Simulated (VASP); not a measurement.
Input of a VASP 6.6.1 run:

File POSCAR:

```
Ga2AsP
1.0
    3.8923679119      0.0000000000      0.0000000000
    0.0000000000      3.8923679119      0.0000000000
    0.0000000000      0.0000000000     10.9917405946
P Ga As
2 4 2
Direct
    0.5000000000      0.0000000000      0.1207086257
    0.0000000000      0.5000000000      0.8792913743
    0.5000000000      0.5000000000      0.0000000000
    0.0000000000      0.0000000000      0.7587346624
    0.5000000000      0.5000000000      0.5000000000
    0.0000000000      0.0000000000      0.2412653376
    0.5000000000      0.0000000000      0.6292649910
    0.0000000000      0.5000000000      0.3707350090
```

The input INCAR.step1:

```
ALGO = Normal ; EDIFF = 1E-4
ENCUT = 520 ; GGA = PE
ISMEAR = 0 ; LASPH = T
LCHARG = F ; LREAL = F
LWAVE = T ; NBANDS = 46
NELM = 80 ; PREC = Accurate
SIGMA = 0.01
```

File INCAR.step2:

```
ALGO = Normal ; EDIFF = 1E-7
ENCUT = 520 ; ISIF = 2
ISMEAR = 0 ; ISTART = 1
LASPH = T ; LCHARG = F
LMIXTAU = T ; LREAL = F
LWAVE = F ; METAGGA = R2SCAN
NBANDS = 46 ; NELM = 80
PREC = Accurate ; SIGMA = 0.01
```

The input KPOINTS:

```
k-points
0
Gamma
  6 6 2
```

Potentials or basis: VASP PAW PBE potentials, release 64 (P, Ga_d, As).

Run with:

```console
$ cat potpaw_PBE.64/P/POTCAR potpaw_PBE.64/Ga_d/POTCAR potpaw_PBE.64/As/POTCAR > POTCAR
$ cp INCAR.step1 INCAR
$ mpirun -np 1 vasp_std > vasp.out
$ cp INCAR.step2 INCAR
$ mpirun -np 1 vasp_std > vasp.out
```

Q: Estimate the band gap on the k mesh.

A: 1.61 eV (least direct gap 1.70 eV).

Q: Estimate the pressure.

A: 2.7 GPa.

Q: What does it give for the largest force?

A: 0.024 eV/Å.

Forces on the atoms (eV/Å):
```
P    0.000  0.000  0.003
P    0.000  0.000 -0.003
Ga   0.000  0.000  0.000
Ga   0.000  0.000  0.024
Ga   0.000  0.000  0.000
Ga   0.000  0.000 -0.024
As   0.000  0.000 -0.002
As   0.000  0.000  0.002
```

Caveat: the PAW data sets were made with another functional, which shifts forces and pressure a little. A k mesh can miss the band edges.

Time and hardware: the r2SCAN single point behind this (8 atoms in its input) took 5.3 min of wall time on one MPI rank of Intel Xeon 6975P-C (Granite Rapids). The host was shared with other jobs, which can slow a run.
